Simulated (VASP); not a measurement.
# BP in VASP: relaxation of the atoms with PBE+D3(BJ)

Aim: the relaxation of the atoms of BP with PBE+D3(BJ).

Program: VASP 6.6.1. These are calculated values, not measurements. Logs are shortened: lines on timing, memory, paths and dates and some standing lists are left out, and cuts for length are marked.

### 1 The cell of the first run

The cell holds a slab with vacuum, 4 atoms: a = 3.206 Å, b = 3.206 Å, c = 17.500 Å, α = 90.00°, β = 90.00°, γ = 120.00°.

### 2 Relaxation of the atoms, PBE+D3(BJ) (layers slid over each other)

Contents of INCAR:

```
SYSTEM = BP
PREC = Accurate ; ENCUT = 450
EDIFF = 1E-7 ; ISMEAR = 0
SIGMA = 0.05 ; LREAL = .FALSE.
LASPH = .TRUE. ; NELM = 120
ALGO = Normal ; ISIF = 2
LWAVE = .FALSE. ; LCHARG = .FALSE.
LDIPOL = .TRUE. ; IDIPOL = 3
DIPOL = 0.5 0.5 0.358 ; GGA = PE
IVDW = 12 ; IBRION = 2
NSW = 40 ; EDIFFG = -0.003
GGA_COMPAT = .FALSE. ; NELMIN = 4
NELMDL = -8
```

Contents of KPOINTS:

```
regular mesh
0
G
  9 9 1
  0 0 0
```

Contents of POSCAR:

```
BP
1.0
    3.2059829897      0.0000000000      0.0000000000
   -1.6029914949      2.7764627132      0.0000000000
    0.0000000000      0.0000000000     17.5000000000
B P
2 2
Selective dynamics
Direct
    0.3333333333      0.6666666667      0.2570205706  F F T
    0.3333333333      0.8333333333      0.4594021907  F F T
    0.6666666667      0.3333333333      0.2571428571  F F F
    0.0000000000      1.1666666667      0.4592733317  F F T
```

Potentials or basis: VASP PAW PBE potentials, release 64 (B, P).

The run is started by

```sh
$ cat potpaw_PBE.64/B/POTCAR potpaw_PBE.64/P/POTCAR > POTCAR
$ mpirun -np 1 vasp_std > vasp.out
```

OUTCAR:

```text
SYSTEM = BP
   PREC = Accurate
   ENCUT = 450
   EDIFF = 1E-7
   ISMEAR = 0
   LREAL = .FALSE.
   LASPH = .TRUE.
   NELM = 120
   ISIF = 2
   GGA = PE
   IVDW = 12
   IBRION = 2
   NSW = 40
   EDIFFG = -0.003
   NELMIN = 4
   NELMDL = -8
 IVDW          = 12

 ion  position               nearest neighbor table
   1  0.333  0.667  0.257-   3 1.85   3 1.85   3 1.85
   2  0.333  0.833  0.459-   4 1.85   4 1.85   4 1.85
   3  0.667  0.333  0.257-   1 1.85   1 1.85   1 1.85
   4  0.000  0.167  0.459-   2 1.85   2 1.85   2 1.85

  LATTYP: Found a hexagonal cell.
 ALAT       =     3.2059829897
 C/A-ratio  =     5.4585442456

  Lattice vectors:

 A1 = (   3.2059829897,   0.0000000000,   0.0000000000)
 A2 = (  -1.6029914949,   2.7764627132,   0.0000000000)
 A3 = (   0.0000000000,   0.0000000000,  17.5000000000)

Analysis of symmetry for initial positions (statically):
=====================================================================
 Subroutine PRICEL returns:
 Original cell was already a primitive cell.

 Routine SETGRP: Setting up the symmetry group for a
 hexagonal supercell.

 Subroutine GETGRP returns: Found  2 space group operations
 (whereof  1 operations were pure point group operations)
 out of a pool of 24 trial point group operations.

The static configuration has the point symmetry C_1 .
 The point group associated with its full space group is S_2 .

Analysis of symmetry for dynamics (positions and initial velocities):
=====================================================================
 Subroutine PRICEL returns:
 Original cell was already a primitive cell.

 Routine SETGRP: Setting up the symmetry group for a
 hexagonal supercell.

 Subroutine GETGRP returns: Found  2 space group operations
 (whereof  1 operations were pure point group operations)
 out of a pool of 24 trial point group operations.

The dynamic configuration has the point symmetry C_1 .
 The point group associated with its full space group is S_2 .

Analysis of constrained symmetry for selective dynamics:
=====================================================================
 Subroutine PRICEL returns:
 Original cell was already a primitive cell.

 Routine SETGRP: Setting up the symmetry group for a
 hexagonal supercell.

 Subroutine GETGRP returns: Found  1 space group operations
 (whereof  1 operations were pure point group operations)
 out of a pool of 24 trial point group operations.

The constrained configuration has the point symmetry C_1 .

 Subroutine INISYM returns: Found  1 space group operations
[... 136 lines left out ...]
  volume of cell :      155.77
 maximum number of plane-waves:      3423
 NGX is ok and might be reduce to    24
   NGX = 11   NGY = 11   NGZ = 61

--------------------------------------- Ionic step        1  -------------------------------------------

 number of electron      16.0000001 magnetization

 Free energy of the ion-electron system (eV)
  ---------------------------------------------------
  ext. energy  EPLUGINS =         0.00000000
  ---------------------------------------------------
  free energy    TOTEN  =       -24.29645893 eV

  energy without entropy =      -24.29645893  energy(sigma->0) =      -24.29645893

------------------------ aborting loop because EDIFF is reached ----------------------------------------

 Edisp (eV)   -0.72282

 E8    (eV) :    -0.2737
[... 111 lines left out ...]
  FREE ENERGIE OF THE ION-ELECTRON SYSTEM (eV)
  ---------------------------------------------------
  free  energy   TOTEN  =       -25.0193224073 eV

  energy  without entropy=      -25.0193224071  energy(sigma->0) =      -25.01932241

[... ionic steps 4 to 11 ...]

--------------------------------------- Ionic step       12  -------------------------------------------

 number of electron      16.0000000 magnetization

------------------------ aborting loop because EDIFF is reached ----------------------------------------
[... 73 lines left out ...]
  FREE ENERGIE OF THE ION-ELECTRON SYSTEM (eV)
  ---------------------------------------------------
  free  energy   TOTEN  =       -25.0197020859 eV

  energy  without entropy=      -25.0197020858  energy(sigma->0) =      -25.01970209

 dipolmoment           0.000000      0.000000     -0.000008 electrons x Angstroem

--------------------------------------- Ionic step       14  -------------------------------------------

 number of electron      16.0000000 magnetization

 dipolmoment           0.000000      0.000000      0.000031 electrons x Angstroem

 Free energy of the ion-electron system (eV)
  ---------------------------------------------------
  ext. energy  EPLUGINS =         0.00000000
  ---------------------------------------------------
  free energy    TOTEN  =       -24.30376631 eV

  energy without entropy =      -24.30376631  energy(sigma->0) =      -24.30376631

 E-fermi :  -1.1699     XC(G=0):  -4.3490

 val. band max:       -1.3725256167   @ k =   0.3333   0.3333   0.0000
 cond. band min:      -0.9662356119   @ k =   0.3333   0.3333   0.0000
 fundamental gap:      0.4062900048
 Fermi energy:        -1.1698618492

 k-point     1 :       0.0000    0.0000    0.0000
  band No.  band energies     occupation
      1     -15.2932      2.00000
      2     -15.0629      2.00000
      3      -6.2745      2.00000
      4      -4.9445      2.00000
      5      -3.1352      2.00000
      6      -3.1083      2.00000
      7      -3.1023      2.00000
      8      -3.0785      2.00000
      9       2.3510      0.00000
     10       3.1440      0.00000
     11       3.1562      0.00000
     12       3.1961      0.00000
[... 331 lines left out ...]
 k-point    24 :      -0.1111    0.4444    0.0000
  band No.  band energies     occupation
      1     -13.0178      2.00000
      2     -12.8337      2.00000
      3      -8.8253      2.00000
      4      -8.6693      2.00000
      5      -5.6781      2.00000
      6      -5.5818      2.00000
      7      -3.6891      2.00000
      8      -2.6427      2.00000
      9       0.7003      0.00000
     10       1.4146      0.00000
     11       2.4009      0.00000
     12       2.6462      0.00000

 [... further k-points ...]

------------------------ aborting loop because EDIFF is reached ----------------------------------------

 vacuum level on the upper side and lower side of the slab       (xc-potential included)        -0.096        -0.089

 Edisp (eV)   -0.71594

 E8    (eV) :    -0.2707

  FORCE on cell =-STRESS in cart. coord.  units (eV):
  Direction    XX          YY          ZZ          XY          YZ          ZX
  --------------------------------------------------------------------------------------
  -------------------------------------------------------------------------------------
  Total      -0.27133    -0.35883    -0.01898     0.05598    -0.10284     0.07642
  in kB      -2.79074    -3.69073    -0.19520     0.57576    -1.05772     0.78601
  external pressure =       -2.23 kB  Pullay stress =        0.00 kB
[... 19 lines left out ...]
  FREE ENERGIE OF THE ION-ELECTRON SYSTEM (eV)
  ---------------------------------------------------
  free  energy   TOTEN  =       -25.0197056367 eV

  energy  without entropy=      -25.0197056366  energy(sigma->0) =      -25.01970564

 reached required accuracy - stopping structural energy minimisation

 vacuum level on the upper side and lower side of the slab         3.603         3.607
```

OSZICAR:

```text
N       E                     dE             d eps       ncg     rms          rms(c)
DAV:   1     0.878700286851E+02    0.87870E+02   -0.53383E+03   984   0.897E+02
DAV:   2    -0.165221301166E+02   -0.10439E+03   -0.97418E+02  1536   0.173E+02
DAV:   3    -0.257442482678E+02   -0.92221E+01   -0.91139E+01  1224   0.602E+01
[... 126 lines left out ...]
  13 F= -.25019702E+02 E0= -.25019702E+02  d E =-.111341E-03
       N       E                     dE             d eps       ncg     rms          rms(c)
DAV:   1    -0.243037658447E+02   -0.18126E-04   -0.85522E-04   984   0.231E-01    0.106E-02
DAV:   2    -0.243037664397E+02   -0.59496E-06   -0.13995E-05  1220   0.305E-02    0.409E-03
DAV:   3    -0.243037662911E+02    0.14860E-06   -0.65778E-07  1400   0.669E-03    0.242E-03
DAV:   4    -0.243037663145E+02   -0.23452E-07   -0.16816E-07   804   0.396E-03
  14 F= -.25019706E+02 E0= -.25019706E+02  d E =-.355083E-05
```

It took 6.3 min on 1 thread of Intel Xeon Platinum 8375C at 2.90GHz (Ice Lake), shared host; peak memory 0.29 GiB.

What came out:

* Free energy: -25.0197 eV
* Energy gained by relaxing: 0.1 meV/atom
* Ionic steps: 14
* Band gap on the k mesh: 0.41 eV
* Dispersion energy per atom: -0.179 eV

The path:
```csv
step,energy change (eV),largest force on free atoms (eV/Å),pressure (GPa)
1,0.0000,0.0153,-0.21
2,0.0000,0.0138,-0.21
3,0.0000,0.0092,-0.21
4,-0.0001,0.0161,-0.21
5,-0.0001,0.0149,-0.21
6,-0.0001,0.0116,-0.21
7,-0.0002,0.0071,-0.21
8,-0.0003,0.0161,-0.22
9,-0.0003,0.0137,-0.22
10,-0.0004,0.0072,-0.22
11,-0.0004,0.0067,-0.22
12,-0.0004,0.0047,-0.22
13,-0.0004,0.0047,-0.22
14,-0.0004,0.0028,-0.22
```

Final structure:
```yaml
crystal:
  lattice:
    - [3.20598, 0.00000, 0.00000]
    - [-1.60299, 2.77646, 0.00000]
    - [0.00000, 0.00000, 17.50000]
  atoms:
    - { symbol: B, position: [0.33333, 0.66667, 0.25699] }
    - { symbol: B, position: [0.33333, 0.83333, 0.46207] }
    - { symbol: P, position: [0.66667, 0.33333, 0.25714] }
    - { symbol: P, position: [0.00000, 0.16667, 0.46200] }
```

Levels at points of the mesh, in eV from the valence-band top:
```tsv
k point	band 5	band 6	band 7	band 8	band 9	band 10	band 11	band 12
(0.00, 0.00, 0.00)	-1.76	-1.74	-1.73	-1.71	3.72	4.52	4.53	4.57
```

Caveat: the cell differs from its parent crystal (layers slid over each other); semilocal functionals underestimate gaps, and a narrow one can read as zero.
